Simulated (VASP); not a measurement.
**HfSi2B2: relaxation of cell and atoms with PBE**

Crystal: HfSi2B2.

```
Hf Si B
1.0
     4.77443    0.00000    0.00000
    -2.38721    4.13477    0.00000
     0.00000    0.00000    3.92217
Hf Si B
1 2 2
Cartesian
  0.0000 0.0000 0.0000
  2.3872 1.3783 0.0000
  2.3872 1.3783 1.9611
  0.0000 2.7565 1.0542
  0.0000 2.7565 2.8679
```

The cell was generated, and may not be a known phase.

```yaml
Program: VASP 6.6.1
Task: relaxation of cell and atoms
Functional: PBE
Potentials_or_basis: VASP PAW PBE potentials, release 64 (Hf_pv, Si, B)
Cutoff: 600 eV
k_mesh: 6 × 6 × 4
Occupations: gaussian, width 0.1 eV
Spin: no spin polarisation
Dipole_correction: no
Further_INCAR_settings: ALGO = Normal; EDIFF = 1e-07; IBRION = 2; EDIFFG = -0.04; NSW = 90; ISIF = 3
```

- Relaxed volume: 15.03 Å³/atom
- Relaxed cell: a = 4.321 Å, b = 4.321 Å, c = 4.648 Å, α = 90.00°, β = 90.00°, γ = 120.00°
- Space group after relaxing (to 0.1 Å): P-6m2 (No. 187)
- Energy gained by relaxing: 264.7 meV/atom
- Ionic steps: 16
- Pressure after relaxing: -0.1 GPa
- Band gap on the k mesh: zero (bands 12 and 13 overlap by 1.29 eV)

Forces on the atoms (eV/Å):
```
Hf   0.000  0.000  0.000
Si   0.000  0.000  0.000
Si   0.000  0.000  0.000
B    0.000  0.000  0.003
B    0.000  0.000 -0.003
```

Step by step:
```
step  energy change (eV)  largest force (eV/Å)  pressure (GPa)  volume (Å³)
   1              0.0000                0.4080           -0.87        77.43
   2             -0.7678                0.4728           -4.95        75.86
   3             -0.7833                0.5237           -4.64        75.62
   4             -0.7857                0.5476           -4.52        75.53
   5             -0.8687                0.8323            1.48        70.75
   6             -0.8686                0.8348            1.55        70.70
   7             -0.9680                1.0887            3.28        69.89
   8             -1.0978                0.0197            8.79        68.20
   9             -1.0985                0.4132            7.55        68.52
  10             -1.1365                0.1661            7.40        68.93
  11             -1.1811                0.8976            7.39        70.06
  12             -1.2415                0.7301            5.47        71.35
  13             -1.3220                0.1855            0.08        75.30
  14             -1.3221                0.1644           -0.11        75.45
  15             -1.3229                0.1028           -0.09        75.35
  16             -1.3236                0.0025           -0.06        75.16
```

Final structure:
```yaml
crystal:
  lattice:
    - [4.32119, 0.00000, 0.00000]
    - [-2.16060, 3.74226, 0.00000]
    - [0.00000, 0.00000, 4.64794]
  atoms:
    - { symbol: Hf, position: [0.00000, 0.00000, 0.00000] }
    - { symbol: Si, position: [0.66667, 0.33333, 0.00000] }
    - { symbol: Si, position: [0.66667, 0.33333, 0.50000] }
    - { symbol: B, position: [0.33333, 0.66667, 0.32098] }
    - { symbol: B, position: [0.33333, 0.66667, 0.67902] }
```

Levels at points of the mesh, in eV from the Fermi level:
| k point | band 10 | band 11 | band 12 | band 13 | band 14 | band 15 |
| --- | --- | --- | --- | --- | --- | --- |
| (0.00, 0.00, 0.00) | -0.37 | -0.33 | -0.33 | 0.43 | 0.74 | 0.74 |
| (0.50, 0.00, 0.00) | -2.79 | -2.63 | -0.68 | -0.16 | 0.21 | 2.89 |
| (0.00, 0.00, 0.50) | -2.62 | -2.36 | -0.80 | -0.80 | 0.17 | 0.72 |
| (0.50, 0.00, 0.50) | -1.94 | -1.61 | 0.00 | 0.75 | 1.13 | 2.80 |

Wall time 9.6 min on 1 thread of Intel Xeon 8259CL, with other jobs on the host, peak memory 0.26 GiB.

Caveat: the k points lie up to 0.34 Å⁻¹ apart in the final cell, too coarse for converged energies and pressures of a metal; a cell axis changed by over 15 % at a fixed basis, so the end point is rough; spin-orbit coupling is left out, which moves the levels of the heavy elements.
